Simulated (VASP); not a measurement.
A run of VASP 6.6.1:

INCAR

```
SYSTEM = CaF2
ALGO     = Normal         ! electronic algorithm
EDIFF    = 1E-6           ! SCF threshold, eV
ENCUT    = 600            ! plane-wave cutoff, eV
GGA      = PE             ! functional
GGA_COMPAT= .FALSE.      
ISIF     = 2              ! what is computed and relaxed
ISMEAR   = 0              ! smearing method
LASPH    = .TRUE.         ! aspherical terms in the spheres
LCHARG   = .FALSE.        ! write CHGCAR
LREAL    = .FALSE.        ! projectors in reciprocal space
LWAVE    = .FALSE.        ! write WAVECAR
NBANDS   = 19             ! bands
NELM     = 120            ! most SCF steps
PREC     = Accurate       ! precision mode
SIGMA    = 0.01           ! smearing width, eV
```

File KPOINTS:

```
k-points
0
G
  6 6 6
  0 0 0
```

The input POSCAR:

```
CaF2
1.0
    0.0000000000      2.7845626180      2.7845626180
    2.7845626180      0.0000000000      2.7845626180
    2.7845626180      2.7845626180      0.0000000000
Ca F
1 2
Direct
    0.0000000000      0.0000000000      0.0000000000
    0.2500000000      0.2500000000      0.2500000000
    0.7500000000      0.7500000000      0.7500000000
```

Potentials or basis: VASP PAW PBE potentials, release 64 (Ca_sv, F).

Command:

```bash
$ cat potpaw_PBE.64/Ca_sv/POTCAR potpaw_PBE.64/F/POTCAR > POTCAR
$ mpirun -np 1 vasp_std > vasp.out
```

Hardware: 1 thread of Intel Xeon 8259CL (shared host).

How long does it take, and how much memory?

Wall time 17 s on 1 thread of Intel Xeon 8259CL, on a shared host, peak memory 0.18 GiB. Counts: scf iterations 13, k points 16.
